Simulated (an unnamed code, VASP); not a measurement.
## MgSe in VASP and in the unnamed code

```
Mg Se
1.0
     0.00000    2.69586    2.69586
     2.69586    0.00000    2.69586
     2.69586    2.69586    0.00000
Mg Se
1 1
Cartesian
  0.0000 0.0000 0.0000
  2.6959 2.6959 2.6959
```

Alike in both runs: functional LDA; k mesh 8 × 8 × 8; occupations gaussian, width 0.02 eV; no spin polarisation.

The unnamed code relaxed the structure, and its values are those at the end. VASP's run is a single point on that final structure, the one shown.

|  | VASP | unnamed code |
| --- | --- | --- |
| version | VASP 6.6.1 | unnamed code |
| potentials or method | VASP PAW LDA potentials, release 64 (Mg, Se), cutoff 600 eV | scalar-relativistic, plane waves, PAW |
| valence electrons in the cell | 8 | 26 |

The unnamed code gave:

```
gap on the k mesh at the Fermi level (eV) : 1.72
least direct gap on the mesh (eV)         : 2.60
pressure (GPa)                            : 0.0
```

Task: What did VASP give for the same quantities?

Result: gap on the k mesh at the Fermi level (eV): 1.70; least direct gap on the mesh (eV): 2.62; pressure (GPa): -0.3.

LDA's correlation is that of Perdew and Zunger in VASP and of Perdew and Wang (1992) in the unnamed code. VASP's potentials hold 8 valence electrons a cell and the unnamed code's 26, so a difference there can come from the potentials and not from the codes.

Cost of the runs:

|  | VASP | unnamed code |
| --- | --- | --- |
| wall time | not given | 1.7 s |
| run on | 1 core | 6 threads |
| processor | AMD EPYC 7R13 | Intel Xeon Platinum 8559C (Emerald Rapids) |
| launch command | `mpirun -np 1 vasp_std > vasp.out` | `dft run input.yaml --threads 6 --pin off --max-ram 18432MiB --backend cpu --events-out ev --progress --plain --runs-dir out` |

Each time is that of a single run on a host shared with other jobs, which can slow it. The unnamed code's time covers its whole relaxation, of 5 steps. The unnamed code was a development build.
